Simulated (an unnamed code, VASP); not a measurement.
One calculation of Si3N4, two programs

```xyz
14
Lattice="7.5585 0.0000 0.0000 -3.7793 6.5459 0.0000 0.0000 0.0000 2.8855" Properties=species:S:1:pos:R:3 pbc="T T T"
Si   -1.5912    5.0166    0.7214
Si    2.4184    1.1303    2.1641
Si    0.2303    2.6596    0.7214
Si    5.3704    1.5292    2.1641
Si    1.3609    5.4155    0.7214
Si    3.5490    3.8863    2.1641
N     2.3826    0.1857    0.7214
N     1.0305    2.1563    2.1641
N     6.2064    1.9705    0.7214
N     1.3966    6.3601    2.1641
N     2.7488    4.3896    0.7214
N    -2.4271    4.5753    2.1641
N     0.0000    4.3639    0.7214
N     3.7793    2.1820    2.1641
```

Alike in both runs: task electric field gradients; functional r2SCAN; k mesh 4 × 4 × 10; occupations fermi-dirac, width 0.02 eV; no spin polarisation.

|  | VASP | unnamed code |
| --- | --- | --- |
| version | VASP 6.6.1 | unnamed code |
| potentials or method | VASP PAW PBE potentials, release 64 (Si, N) | plane-wave PAW, scalar-relativistic |
| plane-wave cutoff (eV) | 520 | 500 |
| valence electrons in the cell | 64 | 64 |

The unnamed code gave:

* gap on the k mesh at the Fermi level (eV): 5.10
* pressure (GPa): 4.5
* traceless stress, the component that is largest in VASP (GPa): 0.33
* rms of the force components (eV/Å): 0.028
* size of Vzz on the site where it differs most (V/Å²): 49.8

**Question.** What did VASP give for the same quantities?

**Answer.** gap on the k mesh at the Fermi level (eV): 5.09; pressure (GPa): 4.7; traceless stress, the component that is largest in VASP (GPa): 0.33; rms of the force components (eV/Å): 0.027; size of Vzz on the site where it differs most (V/Å²): 44.2.

VASP's potentials were made for PBE, not for r2SCAN. Atom by atom the forces differ by 0.002 eV/Å (rms over components). With one functional, cell and mesh, what is left measures potentials, basis and numerics.

Cost of the runs:

|  | VASP | unnamed code |
| --- | --- | --- |
| wall time | not given | 19 s |
| run on | 1 core | 1 thread |
| processor | Intel Xeon Platinum 8488C (Sapphire Rapids) | Intel Xeon Platinum 8488C (Sapphire Rapids) |
| launch command | `mpirun -np 1 vasp_std > vasp.out` | `dft run input.yaml --threads 1 --pin off --max-ram 3072MiB --backend cpu --events-out ev --progress --plain --runs-dir out` |

Each run was timed once on a host shared with other jobs, which can slow it. A run may also have computed things that aren't shown. The unnamed code was a development build. These times show the scale of the cost.
